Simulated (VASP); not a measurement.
# Mo (Pm-3n) in VASP: a series of runs

The runs below take Mo through relaxation of cell and atoms, single point, with PBEsol.

All numbers are computed with VASP 6.6.1; they aren't measurements. Logs are shortened: lines on timing, memory, paths and dates and some standing lists are left out, and cuts for length are marked.

## Step 1: The cell of the first run

Symmetry: Pm-3n, No. 223, cubic system. Conventional cell: a = 5.051 Å, b = 5.051 Å, c = 5.051 Å, α = 90.00°, β = 90.00°, γ = 90.00°. Mo (site symmetry m-3) has 12 Mo at 2.82 Å within 3.7 Å. Mo (site symmetry -4m2) has 14 Mo at 2.53 to 3.09 Å within 3.3 Å.

## Step 2: Relaxation of cell and atoms, PBEsol

Contents of INCAR:

```
ALGO = Fast
EDIFF = 1E-6
EDIFFG = -0.04
ENCUT = 600
GGA = PS
IBRION = 2
ISIF = 3
ISMEAR = 0
LASPH = True
LCHARG = False
LREAL = False
LWAVE = False
NELM = 80
NSW = 90
PREC = Accurate
SIGMA = 0.1
```

Contents of KPOINTS:

```
k-points
0
Gamma
  4 4 4
```

Contents of POSCAR:

```
Mo
1.0
    5.0508023447      0.0000000000      0.0000000000
    0.0000000000      5.0508023447      0.0000000000
    0.0000000000      0.0000000000      5.0508023447
Mo
8
Direct
    0.5000000000      0.5000000000      0.5000000000
    0.0000000000      0.0000000000      0.0000000000
    0.2500000000      0.0000000000      0.5000000000
    0.5000000000      0.2500000000      0.0000000000
    0.5000000000      0.7500000000      0.0000000000
    0.7500000000      0.0000000000      0.5000000000
    0.0000000000      0.5000000000      0.7500000000
    0.0000000000      0.5000000000      0.2500000000
```

Potentials or basis: VASP PAW PBE potentials, release 64 (Mo_sv).

Run with:

```sh
cat potpaw_PBE.64/Mo_sv/POTCAR > POTCAR
mpirun -np 1 vasp_std > vasp.out
```

OUTCAR:

```text
EDIFF = 1E-6
   EDIFFG = -0.04
   ENCUT = 600
   GGA = PS
   IBRION = 2
   ISIF = 3
   ISMEAR = 0
   LASPH = True
   LREAL = False
   NELM = 80
   NSW = 90
   PREC = Accurate

 ion  position               nearest neighbor table
   1  0.500  0.500  0.500-   3 2.82   4 2.82   5 2.82   6 2.82   7 2.82   8 2.82   4 2.82   5 2.82
                             3 2.82   6 2.82   7 2.82   8 2.82
   2  0.000  0.000  0.000-   3 2.82   4 2.82   5 2.82   6 2.82   7 2.82   8 2.82   3 2.82   6 2.82
                             7 2.82   8 2.82   4 2.82   5 2.82
   3  0.250  0.000  0.500-   6 2.53   6 2.53   1 2.82   2 2.82   1 2.82   2 2.82   8 3.09   5 3.09
                             4 3.09   5 3.09   4 3.09   7 3.09   8 3.09   7 3.09
   4  0.500  0.250  0.000-   5 2.53   5 2.53   1 2.82   1 2.82   2 2.82   2 2.82   8 3.09   3 3.09
                             3 3.09   6 3.09   6 3.09   7 3.09   7 3.09   8 3.09
   5  0.500  0.750  0.000-   4 2.53   4 2.53   1 2.82   1 2.82   2 2.82   2 2.82   8 3.09   3 3.09
                             3 3.09   6 3.09   6 3.09   7 3.09   7 3.09   8 3.09
   6  0.750  0.000  0.500-   3 2.53   3 2.53   1 2.82   2 2.82   1 2.82   2 2.82   8 3.09   4 3.09
                             4 3.09   5 3.09   5 3.09   7 3.09   8 3.09   7 3.09
   7  0.000  0.500  0.750-   8 2.53   8 2.53   1 2.82   2 2.82   2 2.82   1 2.82   3 3.09   4 3.09
                             5 3.09   3 3.09   6 3.09   6 3.09   4 3.09   5 3.09
   8  0.000  0.500  0.250-   7 2.53   7 2.53   1 2.82   2 2.82   2 2.82   1 2.82   3 3.09   4 3.09
                             5 3.09   3 3.09   6 3.09   6 3.09   4 3.09   5 3.09

  LATTYP: Found a simple cubic cell.
 ALAT       =     5.0508023447

  Lattice vectors:

 A1 = (   5.0508023447,   0.0000000000,   0.0000000000)
 A2 = (   0.0000000000,   5.0508023447,   0.0000000000)
 A3 = (   0.0000000000,   0.0000000000,   5.0508023447)

Analysis of symmetry for initial positions (statically):
=====================================================================
 Subroutine PRICEL returns:
 Original cell was already a primitive cell.

 Routine SETGRP: Setting up the symmetry group for a
 simple cubic supercell.

 Subroutine GETGRP returns: Found 48 space group operations
 (whereof 24 operations were pure point group operations)
 out of a pool of 48 trial point group operations.

The static configuration has the point symmetry T_h .
 The point group associated with its full space group is O_h .

Analysis of symmetry for dynamics (positions and initial velocities):
=====================================================================
 Subroutine PRICEL returns:
 Original cell was already a primitive cell.

 Routine SETGRP: Setting up the symmetry group for a
 simple cubic supercell.

 Subroutine GETGRP returns: Found 48 space group operations
 (whereof 24 operations were pure point group operations)
 out of a pool of 48 trial point group operations.

The dynamic configuration has the point symmetry T_h .
 The point group associated with its full space group is O_h .

 Subroutine INISYM returns: Found 48 space group operations
 (whereof 24 operations are pure point group operations),
 and found     1 'primitive' translations

----------------------------------------------------------------------------------------

                                     Primitive cell

  volume of cell :     128.8490

  direct lattice vectors                    reciprocal lattice vectors
     5.050802345  0.000000000  0.000000000     0.197988346  0.000000000  0.000000000
     0.000000000  5.050802345  0.000000000     0.000000000  0.197988346  0.000000000
     0.000000000  0.000000000  5.050802345     0.000000000  0.000000000  0.197988346

  length of vectors
     5.050802345  5.050802345  5.050802345     0.197988346  0.197988346  0.197988346

  position of ions in fractional coordinates (direct lattice)
     0.500000000  0.500000000  0.500000000
     0.000000000  0.000000000  0.000000000
     0.250000000  0.000000000  0.500000000
     0.500000000  0.250000000  0.000000000
     0.500000000  0.750000000  0.000000000
     0.750000000  0.000000000  0.500000000
     0.000000000  0.500000000  0.750000000
     0.000000000  0.500000000  0.250000000

  ion indices of the primitive-cell ions
   primitive index   ion index
                 1           1
                 2           2
                 3           3
                 4           4
                 5           5
                 6           6
                 7           7
                 8           8

----------------------------------------------------------------------------------------

 KPOINTS: k-points

Automatic generation of k-mesh.
 Grid dimensions read from file:
 generate k-points for:    4    4    4

 Generating k-lattice:

  Cartesian coordinates                     Fractional coordinates (reciprocal lattice)
     0.049497086  0.000000000  0.000000000     0.250000000  0.000000000  0.000000000
     0.000000000  0.049497086  0.000000000     0.000000000  0.250000000  0.000000000
     0.000000000  0.000000000  0.049497086     0.000000000  0.000000000  0.250000000

  Length of vectors
     0.049497086  0.049497086  0.049497086

  Shift w.r.t. Gamma in fractional coordinates (k-lattice)
     0.000000000  0.000000000  0.000000000

 Subroutine IBZKPT returns following result:
 ===========================================

 Found     10 irreducible k-points:

 Following reciprocal coordinates:
            Coordinates               Weight
  0.000000  0.000000  0.000000      1.000000
  0.250000  0.000000  0.000000      6.000000
  0.500000  0.000000  0.000000      3.000000
  0.250000  0.250000  0.000000     12.000000
  0.500000  0.250000  0.000000     12.000000
  0.500000  0.500000  0.000000      3.000000
  0.250000  0.250000  0.250000      8.000000
  0.500000  0.250000  0.250000     12.000000
  0.500000  0.500000  0.250000      6.000000
  0.500000  0.500000  0.500000      1.000000
   k-points           NKPTS =     10   k-points in BZ     NKDIM =     10   number of bands    NBANDS=     67
   number of dos      NEDOS =    301   number of ions     NIONS =      8
   total plane-waves  NPLWV =  64000
   dimension x,y,z NGX =    40 NGY =   40 NGZ =   40
   dimension x,y,z NGXF=    80 NGYF=   80 NGZF=   80
   ions per type =               8
   NGX,Y,Z   is equivalent  to a cutoff of  13.17, 13.17, 13.17 a.u.
   NGXF,Y,Z  is equivalent  to a cutoff of  26.33, 26.33, 26.33 a.u.
 SYSTEM =  unknown system
   PREC   = accura    normal or accurate (medium, high low for compatibility)
   ISTART =      0    job   : 0-new  1-cont  2-samecut
   ICHARG =      2    charge: 1-file 2-atom 10-const
   ISPIN  =      1    spin polarized calculation?
   LNONCOLLINEAR =      F non collinear calculations
   LSORBIT =      F    spin-orbit coupling
   LASPH  =      T    aspherical Exc in radial PAW
   ENCUT  =  600.0 eV  44.10 Ry    6.64 a.u.  10.09 10.09 10.09*2*pi/ulx,y,z
   NELM   =     80;   NELMIN=  2; NELMDL= -5     # of ELM steps
   EDIFF  = 0.1E-05   stopping-criterion for ELM
   LREAL  =      F    real-space projection
   EDIFFG = -.4E-01   stopping-criterion for IOM
   NSW    =     90    number of steps for IOM
   IBRION =      2    ionic relax: 0-MD 1-quasi-New 2-CG
   NFREE  =      1    steps in history (QN), initial steepest desc. (CG)
   ISIF   =      3    stress and relaxation
   ISYM   =      2    0-nonsym 1-usesym 2-fastsym
   POTIM  = 0.5000    time-step for ionic-motion
   TEBEG  =    0.0;   TEEND  =   0.0 temperature during run
   PSTRESS=    0.0 pullay stress
   NELECT =     112.0000    total number of electrons
   NUPDOWN=      -1.0000    fix difference up-down
   EMIN   =  10.00;   EMAX   =-10.00  energy-range for DOS
   EFERMI =   0.00;   METHOD = LEGACY
   ISMEAR =     0;   SIGMA  =   0.10  broadening in eV -4-tet -1-fermi 0-gaus
   EFERMI_NEDOS =   21; number of points for ismear=-14 and -15
   IALGO  =     68    algorithm
   IMIX   =      4    mixing-type and parameters
     AMIX     =   0.40;   BMIX     =  1.00
     AMIX_MAG =   1.60;   BMIX_MAG =  1.00
  volume/ion in A,a.u.               =      16.11       108.69
  Fermi-wavevector in a.u.,A,eV,Ry     =   1.562382  2.952473 33.212317  2.441036
  Thomas-Fermi vector in A             =   2.665308
   LORBIT       =      0    0 simple, 1 ext, 2 COOP (PROOUT), +10 PAW based schemes
   GGA     = PS    functional components
   LHFCALC =     F    Hartree Fock is set to
   AEXX    =    0.0000 exact exchange contribution
   IVDW    =     0    specifies the selected vdW correction
   LEPSILON=     F    determine dielectric tensor
   LRPA    =     F    only Hartree local field effects (RPA)
 conjugate gradient relaxation of ions
 non-spin polarized calculation
 RMM-DIIS sequential band-by-band and
 Gauss-broadening in eV      SIGMA  =   0.10
  energy-cutoff  :      600.00
  volume of cell :      128.85
 maximum number of plane-waves:      4337
   NGX = 21   NGY = 21   NGZ = 21

--------------------------------------- Ionic step        1  -------------------------------------------

 number of electron     112.0000042 magnetization

 Free energy of the ion-electron system (eV)
  ---------------------------------------------------
  ext. energy  EPLUGINS =         0.00000000
  ---------------------------------------------------
  free energy    TOTEN  =       -93.32714188 eV

  energy without entropy =      -93.30348927  energy(sigma->0) =      -93.31531558

------------------------ aborting loop because EDIFF is reached ----------------------------------------

  FORCE on cell =-STRESS in cart. coord.  units (eV):
  Direction    XX          YY          ZZ          XY          YZ          ZX
  --------------------------------------------------------------------------------------
  -------------------------------------------------------------------------------------
  Total       -6.5827937     -6.5827937     -6.5827937      0.0000000     -0.0000000     -0.0000000
  in kB      -81.8539617    -81.8539617    -81.8539617      0.0000000     -0.0000000     -0.0000000
  external PRESSURE =     -81.8539617 kB  Pullay stress =       0.0000000 kB
[... 69 lines left out ...]
  energy  without entropy=      -92.4793475995  energy(sigma->0) =      -92.49644459

--------------------------------------- Ionic step        3  -------------------------------------------

 number of electron     112.0000032 magnetization

 Free energy of the ion-electron system (eV)
  ---------------------------------------------------
  ext. energy  EPLUGINS =         0.00000000
  ---------------------------------------------------
  free energy    TOTEN  =       -93.43305717 eV

  energy without entropy =      -93.40853894  energy(sigma->0) =      -93.42079806

 E-fermi :  12.2762     XC(G=0): -13.5206

 val. band max:       12.2169701683   @ k =   0.2500   0.0000   0.0000
 cond. band min:      12.3259452131   @ k =   0.5000   0.5000   0.0000
 fundamental gap:      0.1089750447
 Fermi energy:        12.2761957140

 k-point     1 :       0.0000    0.0000    0.0000
  band No.  band energies     occupation
      1     -48.7932      2.00000
      2     -48.6671      2.00000
      3     -48.6671      2.00000
      4     -48.4031      2.00000
      5     -48.4031      2.00000
      6     -48.4031      2.00000
[... 724 lines left out ...]
  FREE ENERGIE OF THE ION-ELECTRON SYSTEM (eV)
  ---------------------------------------------------
  free  energy   TOTEN  =       -93.4330571721 eV

  energy  without entropy=      -93.4085389417  energy(sigma->0) =      -93.42079806

 reached required accuracy - stopping structural energy minimisation
```

Run time: 4.1 min. Hardware: 1 thread of Intel Xeon Platinum 8488C (Sapphire Rapids), shared host; peak memory 0.28 GiB.

Results:

* Free energy: -93.4331 eV
* Relaxed volume: 15.62 Å³/atom
* Relaxed cell: a = 4.999 Å, b = 4.999 Å, c = 4.999 Å, α = 90.00°, β = 90.00°, γ = 90.00°
* Space group after relaxing (to 0.1 Å): Pm-3n (No. 223)
* Energy gained by relaxing: 13.2 meV/atom
* Ionic steps: 3
* Pressure after relaxing: -0.3 GPa
* Band gap on the k mesh: zero (bands 56 and 57 overlap by 0.81 eV)

Step by step:
```tsv
step	energy change (eV)	largest force (eV/Å)	pressure (GPa)	volume (Å³)
1	0.0000	0.0000	-8.19	128.85
2	0.8136	0.0000	29.71	114.11
3	-0.1059	0.0000	-0.34	124.96
```

Final structure:
```
Mo
1.0
     4.99946    0.00000    0.00000
     0.00000    4.99946    0.00000
     0.00000    0.00000    4.99946
Mo
8
Direct
  0.50000 0.50000 0.50000
  0.00000 0.00000 0.00000
  0.25000 0.00000 0.50000
  0.50000 0.25000 0.00000
  0.50000 0.75000 0.00000
  0.75000 0.00000 0.50000
  0.00000 0.50000 0.75000
  0.00000 0.50000 0.25000
```

Caveat: the PAW data sets were made with another functional, which shifts forces and pressure a little.

## Step 3: Single point, PBEsol

This run uses another cell than the first one, of 15.57 Å³/atom.

Contents of INCAR:

```
SYSTEM = Mo
  ALGO = Fast
  EDIFF = 1E-6
  ENCUT = 520
  GGA = PS
  ISIF = 2
  ISMEAR = 0
  LASPH = .True.
  LCHARG = .False.
  LREAL = .False.
  LWAVE = .False.
  NBANDS = 66
  NELM = 100
  PREC = Accurate
  SIGMA = 0.1
```

Contents of KPOINTS:

```
k-points
0
Gamma
  8 8 8
  0 0 0
```

POSCAR: that of step 2 with these lines changed.

```diff
@@ -2,5 +2,5 @@
 1.0
-    5.0508023447      0.0000000000      0.0000000000
-    0.0000000000      5.0508023447      0.0000000000
-    0.0000000000      0.0000000000      5.0508023447
+    4.9945525929      0.0000000000      0.0000000000
+    0.0000000000      4.9945525929      0.0000000000
+    0.0000000000      0.0000000000      4.9945525929
 Mo
```

Potentials or basis: VASP PAW PBE potentials, release 64 (Mo_sv).

Run with:

```sh
cat potpaw_PBE.64/Mo_sv/POTCAR > POTCAR
mpirun -np 1 vasp_std > vasp.out
```

It took 4.7 min on 1 thread of Intel Xeon Platinum 8488C (Sapphire Rapids), shared host; peak memory 0.36 GiB.

Results (log left out):

```
Free energy            : -93.4311 eV
Pressure               : 0.6 GPa
Band gap on the k mesh : zero (bands 56 and 57 overlap by 0.88 eV)
```

Levels at points of the mesh, in eV from the Fermi level:
| k point | band 54 | band 55 | band 56 | band 57 | band 58 | band 59 |
| --- | --- | --- | --- | --- | --- | --- |
| (0.00, 0.00, 0.00) | -0.96 | -0.58 | -0.58 | -0.58 | 1.20 | 1.20 |
| (0.50, 0.00, 0.00) | -0.79 | -0.55 | -0.55 | 0.32 | 0.32 | 0.59 |
| (0.50, 0.50, 0.00) | -1.01 | -1.01 | 0.13 | 0.14 | 0.14 | 0.39 |
| (0.50, 0.50, 0.50) | -0.89 | -0.89 | -0.89 | 0.98 | 0.98 | 0.98 |

Caveat: the PAW data sets were made with another functional, which shifts forces and pressure a little.

The gap in the log of VASP goes by the Fermi energy; the results here count the filled bands.